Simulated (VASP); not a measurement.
# Ba (Fm-3m) in VASP: settings compared

Ba is run at these levels: LDA, PBEsol, PBE; tasks: single point.

Everything below comes from runs of VASP 6.6.1. Logs are shortened: lines on timing, memory, paths and dates and some standing lists are left out, and cuts for length are marked.

## 1. The cell of the first run

The structure is cubic, space group Fm-3m (No. 225). The conventional cell has a = 6.007 Å, b = 6.007 Å, c = 6.007 Å, α = 90.00°, β = 90.00°, γ = 90.00°. Within 5.6 Å of Ba (site symmetry m-3m) lie 12 Ba at 4.25 Å.

This isn't the form of Ba at room conditions, which is bcc.

## 2. Single point, LDA

Contents of INCAR:

```
  ALGO = Normal
  EDIFF = 1E-7
  ENCUT = 520
  GGA = CA
  ISIF = 2
  ISMEAR = -1
  LASPH = True
  LCHARG = False
  LREAL = False
  LWAVE = False
  NBANDS = 11
  NELM = 100
  PREC = Accurate
  SIGMA = 0.05
```

Contents of KPOINTS:

```
k-points
0
Gamma
  5 5 5
```

Contents of POSCAR:

```
Ba
1.0
    0.0000000000      3.0033369273      3.0033369273
    3.0033369273      0.0000000000      3.0033369273
    3.0033369273      3.0033369273      0.0000000000
Ba
1
Direct
    0.0000000000      0.0000000000      0.0000000000
```

Potentials or basis: VASP PAW LDA potentials, release 64 (Ba_sv).

On the command line:

```sh
cat potpaw_LDA.64/Ba_sv/POTCAR > POTCAR
mpirun -np 1 vasp_std > vasp.out
```

OUTCAR:

```text
EDIFF = 1E-7
   ENCUT = 520
   GGA = CA
   ISIF = 2
   ISMEAR = -1
   LASPH = True
   LREAL = False
   NELM = 100
   PREC = Accurate

 ion  position               nearest neighbor table
   1  0.000  0.000  0.000-

  LATTYP: Found a face centered cubic cell.
 ALAT       =     6.0066738546

  Lattice vectors:

 A1 = (   0.0000000000,   3.0033369273,   3.0033369273)
 A2 = (   3.0033369273,   0.0000000000,   3.0033369273)
 A3 = (   3.0033369273,   3.0033369273,   0.0000000000)

Analysis of symmetry for initial positions (statically):
=====================================================================
 Subroutine PRICEL returns:
 Original cell was already a primitive cell.

 Routine SETGRP: Setting up the symmetry group for a
 face centered cubic supercell.

 Subroutine GETGRP returns: Found 48 space group operations
 (whereof 48 operations were pure point group operations)
 out of a pool of 48 trial point group operations.

The static configuration has the point symmetry O_h .

Analysis of symmetry for dynamics (positions and initial velocities):
=====================================================================
 Subroutine PRICEL returns:
 Original cell was already a primitive cell.

 Routine SETGRP: Setting up the symmetry group for a
 face centered cubic supercell.

 Subroutine GETGRP returns: Found 48 space group operations
 (whereof 48 operations were pure point group operations)
 out of a pool of 48 trial point group operations.

The dynamic configuration has the point symmetry O_h .

 Subroutine INISYM returns: Found 48 space group operations
 (whereof 48 operations are pure point group operations),
 and found     1 'primitive' translations

----------------------------------------------------------------------------------------

                                     Primitive cell

  volume of cell :      54.1804

  direct lattice vectors                    reciprocal lattice vectors
     0.000000000  3.003336927  3.003336927    -0.166481488  0.166481488  0.166481488
     3.003336927  0.000000000  3.003336927     0.166481488 -0.166481488  0.166481488
     3.003336927  3.003336927  0.000000000     0.166481488  0.166481488 -0.166481488

  length of vectors
     4.247359815  4.247359815  4.247359815     0.288354395  0.288354395  0.288354395

  position of ions in fractional coordinates (direct lattice)
     0.000000000  0.000000000  0.000000000

  ion indices of the primitive-cell ions
   primitive index   ion index
                 1           1

----------------------------------------------------------------------------------------

 KPOINTS: k-points

Automatic generation of k-mesh.
 Grid dimensions read from file:
 generate k-points for:    5    5    5

 Generating k-lattice:

  Cartesian coordinates                     Fractional coordinates (reciprocal lattice)
    -0.033296298  0.033296298  0.033296298     0.200000000  0.000000000  0.000000000
     0.033296298 -0.033296298  0.033296298     0.000000000  0.200000000  0.000000000
     0.033296298  0.033296298 -0.033296298     0.000000000  0.000000000  0.200000000

  Length of vectors
     0.057670879  0.057670879  0.057670879

  Shift w.r.t. Gamma in fractional coordinates (k-lattice)
     0.000000000  0.000000000  0.000000000

 Subroutine IBZKPT returns following result:
 ===========================================

 Found     10 irreducible k-points:

 Following reciprocal coordinates:
            Coordinates               Weight
  0.000000  0.000000  0.000000      1.000000
  0.200000  0.000000  0.000000      8.000000
  0.400000  0.000000  0.000000      8.000000
  0.200000  0.200000  0.000000      6.000000
  0.400000  0.200000  0.000000     24.000000
 -0.400000  0.200000  0.000000     24.000000
 -0.200000  0.200000  0.000000     12.000000
  0.400000  0.400000  0.000000      6.000000
 -0.400000  0.400000  0.000000     12.000000
 -0.400000  0.400000  0.200000     24.000000
   k-points           NKPTS =     10   k-points in BZ     NKDIM =     10   number of bands    NBANDS=     11
   number of dos      NEDOS =    301   number of ions     NIONS =      1
   total plane-waves  NPLWV =  32768
   dimension x,y,z NGX =    32 NGY =   32 NGZ =   32
   dimension x,y,z NGXF=    64 NGYF=   64 NGZF=   64
   ions per type =               1
   NGX,Y,Z   is equivalent  to a cutoff of  12.53, 12.53, 12.53 a.u.
   NGXF,Y,Z  is equivalent  to a cutoff of  25.05, 25.05, 25.05 a.u.
 SYSTEM =  unknown system
   PREC   = accura    normal or accurate (medium, high low for compatibility)
   ISTART =      0    job   : 0-new  1-cont  2-samecut
   ICHARG =      2    charge: 1-file 2-atom 10-const
   ISPIN  =      1    spin polarized calculation?
   LNONCOLLINEAR =      F non collinear calculations
   LSORBIT =      F    spin-orbit coupling
   LASPH  =      T    aspherical Exc in radial PAW
   ENCUT  =  520.0 eV  38.22 Ry    6.18 a.u.   7.90  7.90  7.90*2*pi/ulx,y,z
   NELM   =    100;   NELMIN=  2; NELMDL= -5     # of ELM steps
   EDIFF  = 0.1E-06   stopping-criterion for ELM
   LREAL  =      F    real-space projection
   EDIFFG = 0.1E-05   stopping-criterion for IOM
   NSW    =      0    number of steps for IOM
   IBRION =     -1    ionic relax: 0-MD 1-quasi-New 2-CG
   NFREE  =      0    steps in history (QN), initial steepest desc. (CG)
   ISIF   =      2    stress and relaxation
   ISYM   =      2    0-nonsym 1-usesym 2-fastsym
   POTIM  = 0.5000    time-step for ionic-motion
   TEBEG  =    0.0;   TEEND  =   0.0 temperature during run
   PSTRESS=    0.0 pullay stress
   NELECT =      10.0000    total number of electrons
   NUPDOWN=      -1.0000    fix difference up-down
   EMIN   =  10.00;   EMAX   =-10.00  energy-range for DOS
   EFERMI =   0.00;   METHOD = LEGACY
   ISMEAR =    -1;   SIGMA  =   0.05  broadening in eV -4-tet -1-fermi 0-gaus
   EFERMI_NEDOS =   21; number of points for ismear=-14 and -15
   IALGO  =     38    algorithm
   IMIX   =      4    mixing-type and parameters
     AMIX     =   0.40;   BMIX     =  1.00
     AMIX_MAG =   1.60;   BMIX_MAG =  1.00
  volume/ion in A,a.u.               =      54.18       365.63
  Fermi-wavevector in a.u.,A,eV,Ry     =   0.932096  1.761407 11.820789  0.868803
  Thomas-Fermi vector in A             =   2.058658
   LORBIT       =      0    0 simple, 1 ext, 2 COOP (PROOUT), +10 PAW based schemes
   GGA     = CA    functional components
   LHFCALC =     F    Hartree Fock is set to
   AEXX    =    0.0000 exact exchange contribution
   IVDW    =     0    specifies the selected vdW correction
   LEPSILON=     F    determine dielectric tensor
   LRPA    =     F    only Hartree local field effects (RPA)
 non-spin polarized calculation
  energy-cutoff  :      520.00
  volume of cell :       54.18
 maximum number of plane-waves:      1476
   NGX = 15   NGY = 15   NGZ = 15

 number of electron      10.0000000 magnetization

 Free energy of the ion-electron system (eV)
  ---------------------------------------------------
  ext. energy  EPLUGINS =         0.00000000
  ---------------------------------------------------
  free energy    TOTEN  =        -2.24811592 eV

  energy without entropy =       -2.23143466  energy(sigma->0) =       -2.23977529

 E-fermi :   1.9300     XC(G=0):  -8.1190

 val. band max:        1.8890440938   @ k =  -0.4000   0.4000   0.2000
 cond. band min:       2.0232727048   @ k =  -0.4000   0.4000   0.0000
 fundamental gap:      0.1342286109
 Fermi energy:         1.9300027542

 k-point     1 :       0.0000    0.0000    0.0000
  band No.  band energies     occupation
      1     -26.6099      2.00000
      2     -11.4617      2.00000
      3     -11.4617      2.00000
      4     -11.4617      2.00000
      5      -0.8519      2.00000
      6       3.8605      0.00000
      7       3.8605      0.00000
      8       3.8605      0.00000
      9       5.7248      0.00000
     10       5.7248      0.00000
     11       8.3737      0.00000

 k-point     2 :       0.2000    0.0000    0.0000
  band No.  band energies     occupation
      1     -26.5830      2.00000
      2     -11.7401      2.00000
      3     -11.4957      2.00000
      4     -11.4957      2.00000
      5      -0.0840      2.00000
      6       3.2099      0.00000
      7       4.0975      0.00000
      8       4.0975      0.00000
      9       5.4907      0.00000
     10       5.4907      0.00000
     11       8.9732      0.00000

 k-point     3 :       0.4000    0.0000    0.0000
  band No.  band energies     occupation
      1     -26.5388      2.00000
      2     -12.1498      2.00000
      3     -11.5496      2.00000
      4     -11.5496      2.00000
      5       0.8711      2.00000
      6       3.3526      0.00000
      7       3.7740      0.00000
      8       3.7740      0.00000
      9       6.7261      0.00000
     10       6.7261      0.00000
     11       8.1176      0.00000

 k-point     4 :       0.2000    0.2000    0.0000
  band No.  band energies     occupation
      1     -26.5740      2.00000
      2     -11.7305      2.00000
      3     -11.5564      2.00000
      4     -11.5564      2.00000
      5       0.1725      2.00000
      6       2.7947      0.00000
      7       4.2246      0.00000
      8       4.5541      0.00000
      9       4.5541      0.00000
     10       6.1441      0.00000
     11      10.6399      0.00000
[... 43 lines left out ...]
 k-point     8 :       0.4000    0.4000    0.0000
  band No.  band energies     occupation
      1     -26.5155      2.00000
      2     -12.1058      2.00000
      3     -11.7044      2.00000
      4     -11.7044      2.00000
      5       1.0566      2.00000
      6       1.7622      1.93255
      7       4.2100      0.00000
      8       6.5436      0.00000
      9       6.5436      0.00000
     10       7.0226      0.00000
     11       9.7965      0.00000

 k-point     9 :      -0.4000    0.4000    0.0000
  band No.  band energies     occupation
      1     -26.5063      2.00000
      2     -12.0873      2.00000
      3     -11.8498      2.00000
      4     -11.6917      2.00000
      5       1.3943      1.99996
      6       2.0233      0.26815
      7       3.9619      0.00000
      8       5.8265      0.00000
      9       7.1164      0.00000
     10       7.1726      0.00000
     11       8.8410      0.00000

 k-point    10 :      -0.4000    0.4000    0.2000
  band No.  band energies     occupation
      1     -26.5118      2.00000
      2     -12.0323      2.00000
      3     -11.8564      2.00000
      4     -11.6869      2.00000
      5       1.8890      1.38812
      6       2.4994      0.00002
      7       2.8492      0.00000
      8       5.0068      0.00000
      9       6.6530      0.00000
     10       7.8102      0.00000
     11       9.3770      0.00000

------------------------ aborting loop because EDIFF is reached ----------------------------------------

  FORCE on cell =-STRESS in cart. coord.  units (eV):
  Direction    XX          YY          ZZ          XY          YZ          ZX
  --------------------------------------------------------------------------------------
  -------------------------------------------------------------------------------------
  Total        0.0270421      0.0270421      0.0270421      0.0000000      0.0000000      0.0000000
  in kB        0.7996661      0.7996661      0.7996661      0.0000000      0.0000000      0.0000000
  external PRESSURE =       0.7996661 kB  Pullay stress =       0.0000000 kB

 VOLUME and BASIS-vectors are now :
 -----------------------------------------------------------------------------
  energy-cutoff  :      520.00
  volume of cell :       54.18
      direct lattice vectors                 reciprocal lattice vectors
     0.000000000  3.003336927  3.003336927    -0.166481488  0.166481488  0.166481488
     3.003336927  0.000000000  3.003336927     0.166481488 -0.166481488  0.166481488
     3.003336927  3.003336927  0.000000000     0.166481488  0.166481488 -0.166481488

 POSITION                                       TOTAL-FORCE (eV/Angst)
 -----------------------------------------------------------------------------------
      0.00000      0.00000      0.00000         0.000000      0.000000      0.000000
 -----------------------------------------------------------------------------------
    total drift:                                0.000000      0.000000     -0.000000

  FREE ENERGIE OF THE ION-ELECTRON SYSTEM (eV)
  ---------------------------------------------------
  free  energy   TOTEN  =        -2.2481159151 eV

  energy  without entropy=       -2.2314346555  energy(sigma->0) =       -2.23977529
```

Wall time 2.5 s (1 thread of Intel Xeon 6975P-C (Granite Rapids), shared host); peak memory 0.14 GiB.

What came out:

| Quantity | Value |
| --- | --- |
| Free energy | -2.2481 eV |
| Pressure | 0.1 GPa |
| Band gap on the k mesh | zero (bands 5 and 6 overlap by 0.13 eV) |

Caveat: the k points lie up to 0.36 Å⁻¹ apart; spin-orbit coupling is left out, which moves the levels of the heavy elements.

## 3. Single point, LDA

Contents of INCAR:

```
ALGO = Normal
EDIFF = 1E-7
ENCUT = 520
ISIF = 2
ISMEAR = -1
LASPH = True
LCHARG = True
LELF = True
LREAL = False
LVHAR = True
LWAVE = False
NBANDS = 11
NELM = 100
PREC = Accurate
SIGMA = 0.05
```

Contents of KPOINTS:

```
k-points
0
Gamma
  7 7 7
```

Contents of POSCAR:

```
Ba
1.0
    0.0000000000      3.0021857549      3.0021857549
    3.0021857549      0.0000000000      3.0021857549
    3.0021857549      3.0021857549      0.0000000000
Ba
1
Direct
    0.0000000000      0.0000000000      0.0000000000
```

Potentials or basis: VASP PAW LDA potentials, release 64 (Ba_sv).

On the command line:

```sh
cat potpaw_LDA.64/Ba_sv/POTCAR > POTCAR
mpirun -np 1 vasp_std > vasp.out
```

Run time: 4.3 s. Hardware: 1 thread of Intel Xeon 6975P-C (Granite Rapids), shared host; peak memory 0.15 GiB.

It converged, with:

| Quantity | Value |
| --- | --- |
| Free energy | -2.2346 eV |
| Pressure | 0.1 GPa |
| Band gap on the k mesh | zero (bands 5 and 6 overlap by 0.28 eV) |

Levels at points of the mesh, in eV from the Fermi level:
```
           k point  band 1  band 2  band 3  band 4  band 5  band 6  band 7  band 8  band 9  band 10
(0.00, 0.00, 0.00)  -28.56  -13.41  -13.41  -13.41   -2.81    1.91    1.91    1.91    3.77     3.77
```

Caveat: spin-orbit coupling is left out, which moves the levels of the heavy elements.

[end of part 1 of 2]

The gap in the log of VASP goes by the Fermi energy; the results here count the filled bands.